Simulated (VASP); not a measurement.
Here is a VASP 6.6.1 calculation.

INCAR

```
SYSTEM = CsTa
  PREC = Accurate
  ENCUT = 520
  EDIFF = 1E-7
  ISMEAR = 0
  SIGMA = 0.1
  LREAL = .False.
  LASPH = .True.
  NELM = 80
  ALGO = Fast
  ISIF = 2
  LWAVE = .False.
  LCHARG = .True.
  GGA = PE
  LELF = .True.
  LVHAR = .True.
  NBANDS = 17
```

KPOINTS

```
regular mesh
0
Gamma
  16 16 12
  0 0 0
```

The input POSCAR:

```
CsTa
1.0
    3.0845707523      0.0000000000      0.0000000000
    0.0000000000      3.0845707523      0.0000000000
    0.0000000000      0.0000000000      6.6169578207
Cs Ta
1 1
Direct
    0.5000000000      0.5000000000      0.5000000000
    0.0000000000      0.0000000000      0.0000000000
```

Potentials or basis: VASP PAW PBE potentials, release 64 (Cs_sv, Ta_pv).

Run with:

```bash
$ cat potpaw_PBE.64/Cs_sv/POTCAR potpaw_PBE.64/Ta_pv/POTCAR > POTCAR
$ mpirun -np 1 vasp_std > vasp.out
```

(1) Estimate the band gap on the k mesh.

(2) What does it give for the pressure?

Answers

(1) zero (bands 10 and 11 overlap by 0.89 eV).

(2) 0.3 GPa.

Caveat: spin-orbit coupling is left out, which moves the levels of the heavy elements.

Timing: the PBE single point behind this (2 atoms in its input) took 7.3 min (wall time) on one MPI rank of virtual AMD Turin. The host was shared, so the time is rough.
